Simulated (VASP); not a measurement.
# Sn16HSe16 (a cell with a defect) in VASP: notebook

The runs below take Sn16HSe16 (a cell with a defect) through single point, with PBE.

Everything below comes from runs of VASP 6.6.1. Logs are shortened: lines on timing, memory, paths and dates and some standing lists are left out, and cuts for length are marked.

**1. The cell of the first run**

The cell holds a defect, 33 atoms: a = 11.812 Å, b = 8.416 Å, c = 9.117 Å, α = 90.00°, β = 90.00°, γ = 90.00°.

**2. Single point, PBE**

The input, INCAR:

```
PREC     = Accurate       # precision mode
ENCUT    = 400            # plane-wave cutoff, eV
EDIFF    = 1E-6           # SCF threshold, eV
ISMEAR   = -1             # smearing method
SIGMA    = 0.01           # smearing width, eV
LREAL    = Auto         
LASPH    = T              # aspherical terms in the spheres
NELM     = 120            # most SCF steps
ALGO     = Normal         # electronic algorithm
ISIF     = 2              # what is computed and relaxed
LWAVE    = F              # write WAVECAR
LCHARG   = F              # write CHGCAR
GGA      = PE             # functional
NELECT   = 322.0        
NBANDS   = 182            # bands
GGA_COMPAT= F
```

The input, KPOINTS:

```
regular mesh
0
Gamma
  1 1 1
```

The input, POSCAR:

```
Sn16HSe16
1.0
   11.8119576400      0.0000000000      0.0000000000
    0.0000000000      8.4159687000      0.0000000000
    0.0000000000      0.0000000000      9.1172328900
Sn Se H
16 16 1
Direct
    0.6410805688      0.3734131826      0.2925874899
    0.9014252844      0.1119679558      0.4280435277
    0.3934698113      0.1754933228      0.3201337243
    0.1181595819      0.3758115413      0.0574032074
    0.6343011924      0.3730681013      0.7708563340
    0.8638631494      0.1003635267      1.0009778577
    0.3600941260      0.1500937286      0.7252552973
    0.0447165637      0.3744400864      0.6327124784
    0.5559921090      0.8740544345      0.1362068929
    0.8991004183      0.6374950629      0.4331022291
    0.3937988533      0.5755272096      0.3244773188
    0.1602710365      0.8744414847     -0.0025247752
    0.5943597214      0.8752056456      0.6490248013
    0.8615794031      0.6498401651      1.0044108408
    0.3613121771      0.5979290766      0.7269499477
    0.1266033783      0.8741310059      0.5028426964
    0.1905706547      0.1073248738      0.2054133701
    0.6976466196      0.1517063466      0.5478559600
    0.3278662447      0.3738746949     -0.0587579628
    0.8723528415      0.3767000370      0.2449027598
    0.1327054019      0.0919183473      0.7389335200
    0.6416330553      0.1637533938      1.0449377829
    0.2711907343      0.3733158193      0.4960238175
    0.8592460828      0.3756309356      0.8283391349
    0.1915875539      0.6429519571      0.2068547354
    0.6944766007      0.5964422812      0.5485952066
    0.3829425827      0.8744835287     -0.0870755232
    0.7837235244      0.8736022536      0.2756601019
    0.1343510804      0.6563262753      0.7380952658
    0.6391637112      0.5836826824      1.0441999745
    0.3493477023      0.8764599510      0.4720246652
    0.7941425567      0.8743478248      0.8004399852
    0.3772203581      0.3763656906      0.2030766975
```

Potentials or basis: VASP PAW PBE potentials, release 64 (Sn_d, Se, H).

On the command line:

```sh
> cat potpaw_PBE.64/Sn_d/POTCAR potpaw_PBE.64/Se/POTCAR potpaw_PBE.64/H/POTCAR > POTCAR
> mpirun -np 1 vasp_gam > vasp.out
```

OUTCAR:

```text
PREC = Accurate
   ENCUT = 400
   EDIFF = 1E-6
   ISMEAR = -1
   LREAL = Auto
   LASPH = T
   NELM = 120
   ISIF = 2
   GGA = PE
   NELECT = 322.0

 ion  position               nearest neighbor table
   1  0.641  0.373  0.293-  20 2.77  22 2.87  30 2.87  18 3.06  26 3.06   3 3.38  11 3.39
   2  0.901  0.112  0.428-  18 2.66  20 2.81  28 2.81   8 3.35  16 3.40
   3  0.393  0.175  0.320-  33 2.01  17 2.68  23 2.73  31 2.92  11 3.37   1 3.38   9 3.60   7 3.72

   4  0.118  0.376  0.057-  19 2.69  17 2.77  25 2.77
   5  0.634  0.373  0.771-  24 2.71  26 2.85  18 2.86  22 3.06  30 3.06
   6  0.864  0.100  0.001-  22 2.71  32 2.76  24 2.80  20 3.22
   7  0.360  0.150  0.725-  21 2.73  19 2.75  27 2.89  23 3.00  31 3.26  13 3.67   3 3.72
   8  0.045  0.374  0.633-  21 2.77  29 2.77  24 2.83  23 2.95  10 3.34   2 3.35
   9  0.556  0.874  0.136-  30 2.76  22 2.77  27 2.88  28 2.98  11 3.60   3 3.60
  10  0.899  0.637  0.433-  26 2.66  20 2.80  28 2.80   8 3.34  16 3.40
  11  0.394  0.576  0.324-  33 2.02  25 2.68  23 2.73  31 2.92   3 3.37   1 3.39   9 3.60  15 3.69

  12  0.160  0.874  0.997-  27 2.74  17 2.75  25 2.75  21 3.00  29 3.01
  13  0.594  0.875  0.649-  32 2.73  26 2.78  18 2.78   7 3.67  15 3.68
  14  0.862  0.650  0.004-  30 2.71  32 2.77  24 2.81  20 3.18  28 3.24
  15  0.361  0.598  0.727-  29 2.73  19 2.74  27 2.89  23 3.02  13 3.68  11 3.69
  16  0.127  0.874  0.503-  31 2.65  29 2.82  21 2.83   2 3.40  10 3.40
  17  0.191  0.107  0.205-   3 2.68  12 2.75   4 2.77
  18  0.698  0.152  0.548-   2 2.66  13 2.78   5 2.86   1 3.06
  19  0.328  0.374  0.941-   4 2.69  15 2.74   7 2.75
  20  0.872  0.377  0.245-   1 2.77  10 2.80   2 2.81  14 3.18   6 3.22
  21  0.133  0.092  0.739-   7 2.73   8 2.77  16 2.83  12 3.00
  22  0.642  0.164  0.045-   6 2.71   9 2.77   1 2.87   5 3.06
  23  0.271  0.373  0.496-   3 2.73  11 2.73   8 2.95   7 3.00  15 3.02
  24  0.859  0.376  0.828-   5 2.71   6 2.80  14 2.81   8 2.83
  25  0.192  0.643  0.207-  11 2.68  12 2.75   4 2.77
  26  0.694  0.596  0.549-  10 2.66  13 2.78   5 2.85   1 3.06
  27  0.383  0.874  0.913-  12 2.74   9 2.88  15 2.89   7 2.89
  28  0.784  0.874  0.276-  10 2.80   2 2.81   9 2.98  14 3.24
  29  0.134  0.656  0.738-  15 2.73   8 2.77  16 2.82  12 3.01
  30  0.639  0.584  0.044-  14 2.71   9 2.76   1 2.87   5 3.06
  31  0.349  0.876  0.472-  16 2.65  11 2.92   3 2.92   7 3.26
  32  0.794  0.874  0.800-  13 2.73   6 2.76  14 2.77
  33  0.377  0.376  0.203-   3 2.01  11 2.02

  LATTYP: Found a simple orthorhombic cell.
 ALAT       =     8.4159687000
 B/A-ratio  =     1.0833254275
 C/A-ratio  =     1.4035172968

  Lattice vectors:

 A1 = (   0.0000000000,   8.4159687000,   0.0000000000)
 A2 = (   0.0000000000,   0.0000000000,   9.1172328900)
 A3 = (  11.8119576400,   0.0000000000,   0.0000000000)

Analysis of symmetry for initial positions (statically):
=====================================================================
 Subroutine PRICEL returns:
 Original cell was already a primitive cell.

 Routine SETGRP: Setting up the symmetry group for a
 simple orthorhombic supercell.

 Subroutine GETGRP returns: Found  1 space group operations
 (whereof  1 operations were pure point group operations)
 out of a pool of  8 trial point group operations.

The static configuration has the point symmetry C_1 .

Analysis of symmetry for dynamics (positions and initial velocities):
=====================================================================
 Subroutine PRICEL returns:
 Original cell was already a primitive cell.

 Routine SETGRP: Setting up the symmetry group for a
 simple orthorhombic supercell.

 Subroutine GETGRP returns: Found  1 space group operations
 (whereof  1 operations were pure point group operations)
 out of a pool of  8 trial point group operations.

The dynamic configuration has the point symmetry C_1 .

 Subroutine INISYM returns: Found  1 space group operations
 (whereof  1 operations are pure point group operations),
 and found     1 'primitive' translations

----------------------------------------------------------------------------------------

                                     Primitive cell

  volume of cell :     906.3356

  direct lattice vectors                    reciprocal lattice vectors
    11.811957640  0.000000000  0.000000000     0.084659972  0.000000000  0.000000000
     0.000000000  8.415968700  0.000000000     0.000000000  0.118821735  0.000000000
     0.000000000  0.000000000  9.117232890     0.000000000  0.000000000  0.109682402

  length of vectors
    11.811957640  8.415968700  9.117232890     0.084659972  0.118821735  0.109682402

  position of ions in fractional coordinates (direct lattice)
     0.641080569  0.373413183  0.292587490
     0.901425284  0.111967956  0.428043528
     0.393469811  0.175493323  0.320133724
     0.118159582  0.375811541  0.057403207
     0.634301192  0.373068101  0.770856334
     0.863863149  0.100363527  0.000977858
[... 25 lines left out ...]
     0.794142557  0.874347825  0.800439985
     0.377220358  0.376365691  0.203076698

  ion indices of the primitive-cell ions
   primitive index   ion index
                 1           1
                 2           2
                 3           3
                 4           4
                 5           5
                 6           6
[... 25 lines left out ...]
                32          32
                33          33

----------------------------------------------------------------------------------------

 KPOINTS: regular mesh

Automatic generation of k-mesh.
 Grid dimensions read from file:
 generate k-points for:    1    1    1

 Generating k-lattice:

  Cartesian coordinates                     Fractional coordinates (reciprocal lattice)
     0.084659972  0.000000000  0.000000000     1.000000000  0.000000000  0.000000000
     0.000000000  0.118821735  0.000000000     0.000000000  1.000000000  0.000000000
     0.000000000  0.000000000  0.109682402     0.000000000  0.000000000  1.000000000

  Length of vectors
     0.084659972  0.118821735  0.109682402

  Shift w.r.t. Gamma in fractional coordinates (k-lattice)
     0.000000000  0.000000000  0.000000000

 Subroutine IBZKPT returns following result:
 ===========================================

 Found      1 irreducible k-points:

 Following reciprocal coordinates:
            Coordinates               Weight
  0.000000  0.000000  0.000000      1.000000
   k-points           NKPTS =      1   k-points in BZ     NKDIM =      1   number of bands    NBANDS=    182
   number of dos      NEDOS =    301   number of ions     NIONS =     33
   total plane-waves  NPLWV = 268800
   dimension x,y,z NGX =    80 NGY =   56 NGZ =   60
   dimension x,y,z NGXF=   160 NGYF=  112 NGZF=  120
   ions per type =              16  16   1
   NGX,Y,Z   is equivalent  to a cutoff of  11.26, 11.06, 10.94 a.u.
   NGXF,Y,Z  is equivalent  to a cutoff of  22.52, 22.12, 21.88 a.u.
 SYSTEM =  unknown system
   PREC   = accura    normal or accurate (medium, high low for compatibility)
   ISTART =      0    job   : 0-new  1-cont  2-samecut
   ICHARG =      2    charge: 1-file 2-atom 10-const
   ISPIN  =      1    spin polarized calculation?
   LNONCOLLINEAR =      F non collinear calculations
   LSORBIT =      F    spin-orbit coupling
   LASPH  =      T    aspherical Exc in radial PAW
   ENCUT  =  400.0 eV  29.40 Ry    5.42 a.u.  19.26 13.72 14.87*2*pi/ulx,y,z
   NELM   =    120;   NELMIN=  2; NELMDL= -5     # of ELM steps
   EDIFF  = 0.1E-05   stopping-criterion for ELM
   LREAL  =      T    real-space projection
   EDIFFG = 0.1E-04   stopping-criterion for IOM
   NSW    =      0    number of steps for IOM
   IBRION =     -1    ionic relax: 0-MD 1-quasi-New 2-CG
   NFREE  =      0    steps in history (QN), initial steepest desc. (CG)
   ISIF   =      2    stress and relaxation
   ISYM   =      2    0-nonsym 1-usesym 2-fastsym
   POTIM  = 0.5000    time-step for ionic-motion
   TEBEG  =    0.0;   TEEND  =   0.0 temperature during run
   PSTRESS=    0.0 pullay stress
   NELECT =     322.0000    total number of electrons
   NUPDOWN=      -1.0000    fix difference up-down
   EMIN   =  10.00;   EMAX   =-10.00  energy-range for DOS
   EFERMI =   0.00;   METHOD = LEGACY
   ISMEAR =    -1;   SIGMA  =   0.01  broadening in eV -4-tet -1-fermi 0-gaus
   EFERMI_NEDOS =   21; number of points for ismear=-14 and -15
   IALGO  =     38    algorithm
   IMIX   =      4    mixing-type and parameters
     AMIX     =   0.40;   BMIX     =  1.00
     AMIX_MAG =   1.60;   BMIX_MAG =  1.00
  volume/ion in A,a.u.               =      27.46       185.34
  Fermi-wavevector in a.u.,A,eV,Ry     =   1.159481  2.191102 18.291632  1.344397
  Thomas-Fermi vector in A             =   2.296073
   LORBIT       =      0    0 simple, 1 ext, 2 COOP (PROOUT), +10 PAW based schemes
   GGA     = PE    functional components
   LHFCALC =     F    Hartree Fock is set to
   AEXX    =    0.0000 exact exchange contribution
   IVDW    =     0    specifies the selected vdW correction
   LEPSILON=     F    determine dielectric tensor
   LRPA    =     F    only Hartree local field effects (RPA)
 non-spin polarized calculation
  energy-cutoff  :      400.00
  volume of cell :      906.34
 maximum number of plane-waves:      8243
 NGX is ok and might be reduce to    80

 number of electron     321.9999983 magnetization

 Free energy of the ion-electron system (eV)
  ---------------------------------------------------
  ext. energy  EPLUGINS =         0.00000000
  ---------------------------------------------------
  free energy    TOTEN  =      -126.43632484 eV

  energy without entropy =     -126.43632484  energy(sigma->0) =     -126.43632484

 E-fermi :   4.8847     XC(G=0):  -9.3898

 val. band max:        4.6111373680   @ k =   0.0000   0.0000   0.0000
 cond. band min:       5.8021695436   @ k =   0.0000   0.0000   0.0000
 fundamental gap:      1.1910321756
 Fermi energy:         4.8847308157

 k-point     1 :       0.0000    0.0000    0.0000
  band No.  band energies     occupation
      1     -16.7172      2.00000
      2     -16.7120      2.00000
      3     -16.7052      2.00000
      4     -16.6935      2.00000
      5     -16.6895      2.00000
      6     -16.6867      2.00000
[... 165 lines left out ...]
    172       6.9857      0.00000
    173       7.1152      0.00000
 [bands above 173 left out]

------------------------ aborting loop because EDIFF is reached ----------------------------------------

  FORCE on cell =-STRESS in cart. coord.  units (eV):
  Direction    XX          YY          ZZ          XY          YZ          ZX
  --------------------------------------------------------------------------------------
  -------------------------------------------------------------------------------------
  Total       13.0134134     35.1440644     24.1366106     -0.1506728     -0.1425576      0.8172822
  in kB       23.0044983     62.1260193     42.6675617     -0.2663522     -0.2520067      1.4447529
  external PRESSURE =      42.5993598 kB  Pullay stress =       0.0000000 kB

 VOLUME and BASIS-vectors are now :
 -----------------------------------------------------------------------------
  energy-cutoff  :      400.00
  volume of cell :      906.34
      direct lattice vectors                 reciprocal lattice vectors
    11.811957640  0.000000000  0.000000000     0.084659972  0.000000000  0.000000000
     0.000000000  8.415968700  0.000000000     0.000000000  0.118821735  0.000000000
     0.000000000  0.000000000  9.117232890     0.000000000  0.000000000  0.109682402

 POSITION                                       TOTAL-FORCE (eV/Angst)
 -----------------------------------------------------------------------------------
      7.57242      3.14263      2.66759        -0.011267      0.003302      0.004720
     10.64760      0.94232      3.90257         0.018625     -0.000472      0.006916
      4.64765      1.47695      2.91873         0.018781     -0.000445      0.001701
      1.39570      3.16282      0.52336        -0.018021     -0.001068      0.002203
      7.49234      3.13973      7.02808        -0.018789      0.000401      0.008812
     10.20391      0.84466      0.00892         0.016459     -0.001645      0.004503
[... 25 lines left out ...]
      9.38038      7.35848      7.29780         0.004977     -0.000540     -0.002241
      4.45571      3.16748      1.85150        -0.002525      0.001351     -0.005684
 -----------------------------------------------------------------------------------
    total drift:                               -0.001618     -0.006896     -0.012612

  FREE ENERGIE OF THE ION-ELECTRON SYSTEM (eV)
  ---------------------------------------------------
  free  energy   TOTEN  =      -126.4363248421 eV

  energy  without entropy=     -126.4363248421  energy(sigma->0) =     -126.43632484
```

It took 5 min on 1 thread of Intel Xeon 8481C, shared host; peak memory 0.58 GiB.

Results:

```yaml
Free_energy: -126.4363 eV
Largest_force: 0.031 eV/Å
```

Forces on the atoms (eV/Å):
```
Sn  -0.011  0.003  0.005
Sn   0.019  0.000  0.007
Sn   0.019  0.000  0.002
Sn  -0.018 -0.001  0.002
Sn  -0.019  0.000  0.009
Sn   0.016 -0.002  0.005
Sn   0.014  0.001  0.002
Sn  -0.009  0.000 -0.013
Sn   0.000  0.001  0.021
Sn   0.021  0.003  0.004
Sn   0.019 -0.001 -0.001
Sn  -0.008  0.000 -0.001
Sn  -0.017  0.000 -0.004
Sn   0.016 -0.003 -0.003
Sn   0.013  0.000 -0.002
Sn  -0.029  0.000 -0.011
Se  -0.006 -0.006  0.001
Se  -0.001 -0.002 -0.005
Se   0.004 -0.001  0.007
Se   0.009 -0.008 -0.010
Se  -0.007 -0.012  0.007
Se  -0.015  0.002 -0.003
Se  -0.004  0.002 -0.004
Se   0.006 -0.001  0.003
Se  -0.005  0.005  0.001
Se  -0.001  0.002  0.004
Se   0.001  0.005 -0.014
Se  -0.008  0.005 -0.002
Se  -0.002  0.012  0.004
Se  -0.012 -0.008 -0.009
Se   0.010  0.004  0.004
Se   0.005 -0.001 -0.002
H   -0.003  0.001 -0.006
```

Levels at points of the mesh, in eV from the Fermi level:
| k point | band 159 | band 160 | band 161 | band 162 | band 163 | band 164 |
| --- | --- | --- | --- | --- | --- | --- |
| (0.00, 0.00, 0.00) | -0.51 | -0.41 | -0.27 | 0.92 | 1.05 | 1.23 |

Caveat: the k points lie up to 0.75 Å⁻¹ apart; the cell carries a net charge on a neutralising background, which shifts energy and pressure; the cell is charged against a uniform background, so pressure and absolute levels hang on convention; spin-orbit coupling is left out, which moves the levels of the heavy elements.

**3. Single point, PBE**

The input, INCAR:

```
SYSTEM = Sn16HSe16
PREC = Accurate ; ENCUT = 400
EDIFF = 1E-6 ; ISMEAR = -1
SIGMA = 0.01 ; LREAL = Auto
LASPH = .True. ; NELM = 120
ALGO = Normal ; ISIF = 2
LWAVE = .False. ; LCHARG = .True.
GGA = PE ; LELF = .True.
LVHAR = .True. ; NBANDS = 182
NELECT = 322.0 ; GGA_COMPAT = .False.
```

The input, KPOINTS:

```
regular mesh
0
Gamma
  1 1 1
  0 0 0
```

The input, POSCAR:

```
Sn16HSe16
1.0
   11.8119576400      0.0000000000      0.0000000000
    0.0000000000      8.4159687000      0.0000000000
    0.0000000000      0.0000000000      9.1172328900
Sn Se H
16 16 1
Direct
    0.5985247825      0.3854361044      0.1676564181
    0.8644947574      0.1216498750      0.5083131469
    0.4536757532      0.1222220915      0.3684481859
    0.1041988905      0.3233378469      0.0601592392
    0.6356073219      0.3969430925      0.7389028080
    0.8567857764      0.1222319991      1.0295867976
    0.3800792871      0.1235349889      0.7939266015
    0.1374034114      0.3460397332      0.4631472338
    0.5981518339      0.8593221994      0.1665135687
    0.9046511929      0.6223532705      0.3846714160
    0.3718949300      0.6223171630      0.2386770858
    0.1043762145      0.9234458571      0.0562570542
    0.6350432446      0.8477891110      0.7380998628
    0.9417277795      0.6221608307      0.8724317394
    0.3377630244      0.6225070519      0.7336494020
    0.1379502383      0.8984924833      0.4617273569
    0.2267753001      0.1214430477      0.2319709445
    0.6390951093      0.1225010718      0.5642769982
    0.3066085495      0.3907247127     -0.0570152086
    0.8026055830      0.3444860418      0.2852321038
    0.1702928514      0.1221397679      0.6775096750
    0.6255103166      0.1227905813      0.9812928393
    0.3644797270      0.4043476752      0.4741470176
    0.8579594401      0.3316956638      0.7811748773
    0.1489929650      0.6242176523      0.2076792567
    0.7046490399      0.6221419905      0.5370395301
    0.3073648238      0.8551963577     -0.0582281157
    0.8021310887      0.8997360362      0.2848196144
    0.1151994128      0.6224254986      0.6487999550
    0.7147200892      0.6220296020      1.0118016783
    0.3651468437      0.8399743562      0.4747544199
    0.8572969305      0.9124706036      0.7813596346
    0.1205791910      0.1242546000     -0.0608571503
```

Potentials or basis: VASP PAW PBE potentials, release 64 (Sn_d, Se, H).

On the command line:

```sh
> cat potpaw_PBE.64/Sn_d/POTCAR potpaw_PBE.64/Se/POTCAR potpaw_PBE.64/H/POTCAR > POTCAR
> mpirun -np 1 vasp_gam > vasp.out
```

Wall time 4.8 min (1 thread of Intel Xeon 8481C, shared host); peak memory 0.58 GiB.

It converged, with:

```
Free energy   : -126.4371 eV
Largest force : 0.024 eV/Å
```

Forces on the atoms (eV/Å):
```
Sn  -0.018 -0.003  0.003
Sn   0.012  0.001 -0.002
Sn   0.003 -0.001 -0.007
Sn  -0.017  0.007  0.002
Sn  -0.016 -0.001  0.013
Sn   0.013  0.000  0.004
Sn   0.020 -0.003 -0.007
Sn  -0.013  0.004 -0.015
Sn  -0.021 -0.001  0.004
Sn   0.009  0.000  0.002
Sn   0.013  0.001 -0.006
Sn  -0.020 -0.007  0.011
Sn  -0.015 -0.001  0.011
Sn   0.009  0.000  0.012
Sn   0.011 -0.001 -0.006
Sn  -0.014 -0.006 -0.007
Se   0.010 -0.001 -0.002
Se   0.000 -0.003 -0.005
Se   0.008  0.016 -0.001
Se   0.007 -0.005  0.001
Se   0.000  0.000  0.012
Se  -0.005 -0.005 -0.014
Se   0.003  0.007  0.014
Se   0.007 -0.002 -0.001
Se  -0.007 -0.004  0.004
Se  -0.001  0.004 -0.013
Se   0.001  0.004  0.000
Se   0.003  0.000  0.006
Se  -0.001 -0.005  0.001
Se   0.002  0.004 -0.009
Se   0.003 -0.002  0.009
Se   0.007  0.005 -0.005
H    0.006 -0.002 -0.010
```

Levels at points of the mesh, in eV from the Fermi level:
```csv
k point,band 158,band 159,band 160,band 161,band 162,band 163,band 164,band 165
"(0.00, 0.00, 0.00)",-0.64,-0.48,-0.39,-0.25,0.94,1.07,1.25,1.38
```

Caveat: the k points lie up to 0.75 Å⁻¹ apart; the cell carries a net charge on a neutralising background, which shifts energy and pressure; the cell is charged against a uniform background, so pressure and absolute levels hang on convention; spin-orbit coupling is left out, which moves the levels of the heavy elements.
